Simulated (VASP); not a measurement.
Crystal: CsH.

```
CELL_PARAMETERS angstrom
0.00000 3.49517 3.49517
3.49517 0.00000 3.49517
3.49517 3.49517 0.00000
ATOMIC_POSITIONS crystal
Cs 0.00000 0.00000 0.00000
H 0.25000 0.25000 0.25000
```

Base run:

| Quantity | Value |
| --- | --- |
| Program | VASP 6.6.1 |
| Functional | PBE |
| Potentials or basis | VASP PAW PBE potentials, release 64 (Cs_sv, H) |
| Cutoff | 500 eV |
| k mesh | 4 × 4 × 4 |
| Occupations | gaussian, width 0.01 eV |
| Spin | no spin polarisation |

Its results: band gap on the k mesh 2.87 eV (least direct gap 2.91 eV); pressure 0.0 GPa.

Task: The run is repeated on the same cell with these changes: functional from PBE to r2SCAN; cutoff from 500 eV to 520 eV; k mesh from 4 × 4 × 4 to 6 × 6 × 6. What comes out?

Result: Band gap on the k mesh 3.15 eV (least direct gap 3.18 eV); pressure 0.0 GPa.

Several settings changed at once.

Caveats: the structure was generated, so it needn't be the stable form of CsH; spin-orbit coupling is left out, which moves the levels of the heavy elements; the PAW data sets were made with another functional, which shifts forces and pressure a little (at least some runs).

A k mesh can miss the band edges.

Wall times with 2 atoms in the input: PBE single point, 11 s on one MPI rank of Intel Xeon (Emerald Rapids); r2SCAN single point, 33 s on one MPI rank of Intel Xeon 6975P-C (Granite Rapids). Launch command: `mpirun -np 1 vasp_std > vasp.out`. This isn't a like-for-like benchmark. The hosts were shared, so the times are rough.
